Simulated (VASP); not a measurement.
Crystal: Ca2C.

```
CELL_PARAMETERS angstrom
0.00000 2.85872 2.85872
2.85872 0.00000 2.85872
2.85872 2.85872 0.00000
ATOMIC_POSITIONS crystal
C 0.00000 0.00000 0.00000
Ca 0.25000 0.25000 0.25000
Ca 0.75000 0.75000 0.75000
```

```yaml
Program: VASP 6.6.1
Task: relaxation of cell and atoms
Functional: PBE
Potentials_or_basis: VASP PAW PBE potentials, release 64 (C, Ca_sv)
Cutoff: 600 eV
k_mesh: 8 × 8 × 8
Occupations: fermi-dirac, width 0.02 eV
Spin: no spin polarisation
```

At the start: pressure 25.4 GPa; volume 15.57 Å³/atom.

How do energy, volume and symmetry change on relaxing?

Over 5 steps the energy falls by 336.7 meV/atom and the volume is 20.76 Å³/atom (+33.3 %); space group Fm-3m (No. 225, to 0.1 Å) before and after.

The path:
```tsv
step	energy change (eV)	largest force (eV/Å)	pressure (GPa)	volume (Å³)
1	0.0000	0.0000	25.41	46.72
2	-0.9843	0.0000	-2.46	65.49
3	-1.0100	0.0000	0.12	62.14
4	-1.0099	0.0000	-0.17	62.48
5	-1.0100	0.0000	-0.02	62.28
```

Final structure:
```
C Ca
1.0
     0.00000    3.14619    3.14619
     3.14619    0.00000    3.14619
     3.14619    3.14619    0.00000
C Ca
1 2
Direct
  0.00000 0.00000 0.00000
  0.25000 0.25000 0.25000
  0.75000 0.75000 0.75000
```

Caveat: the volume moved by over 15 % at a fixed basis, so the end points are rough; the structure was generated, so it needn't be the stable form of Ca2C.

Time and hardware: the PBE cell relaxation behind this (3 atoms in its input) took 95 s of wall time on one MPI rank of Intel Xeon Platinum 8488C (Sapphire Rapids). Command: `mpirun -np 1 vasp_std > vasp.out`. The host was shared with other jobs, which can slow a run.
